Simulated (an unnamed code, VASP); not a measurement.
# NaCl in VASP and in the unnamed code

```
Na Cl
1.0
     0.00000    2.84824    2.84824
     2.84824    0.00000    2.84824
     2.84824    2.84824    0.00000
Na Cl
1 1
Direct
  0.00000 0.00000 0.00000
  0.50000 0.50000 0.50000
```

Alike in both runs: task relaxation of cell and atoms; functional PBE; k mesh 8 × 8 × 8; occupations gaussian, width 0.02 eV; no spin polarisation.

|  | VASP | unnamed code |
| --- | --- | --- |
| version | VASP 6.6.1 | unnamed code |
| potentials or method | VASP PAW PBE potentials, release 64 (Na_pv, Cl), cutoff 500 eV | scalar-relativistic, plane waves, PAW |
| valence electrons in the cell | 14 | 16 |

|  | VASP | unnamed code | unnamed code less VASP |
| --- | --- | --- | --- |
| gap on the k mesh at the Fermi level, each at its own relaxed structure (eV) | 4.99 | 4.99 | 0.000 |
| relaxed volume (Å³/atom) | 23.11 | 23.11 | 0.000 |
| relaxed cell length with the largest relative difference (Å) | 4.028 | 4.028 | 0.0000 |

VASP's potentials hold 14 valence electrons a cell and the unnamed code's 16, so a difference there can come from the potentials and not from the codes.

Noted on VASP's run: the relaxation stopped at its first step, so nothing moved.

How long it took:

|  | VASP | unnamed code |
| --- | --- | --- |
| wall time | not given | 2.6 s |
| run on | 1 core | 1 thread |
| processor | Intel Xeon Platinum 8488C (Sapphire Rapids) | AMD EPYC 7R43 (Zen 3) |
| launch command | `mpirun -np 1 vasp_std > vasp.out` | `dft run input.yaml --threads 1 --pin off --max-ram 2560MiB --backend cpu --events-out ev --progress --plain --runs-dir out` |

Each time is that of a single run on a shared host, so it is rough. The unnamed code's time covers its whole relaxation, of 2 steps. The unnamed code was a development build.
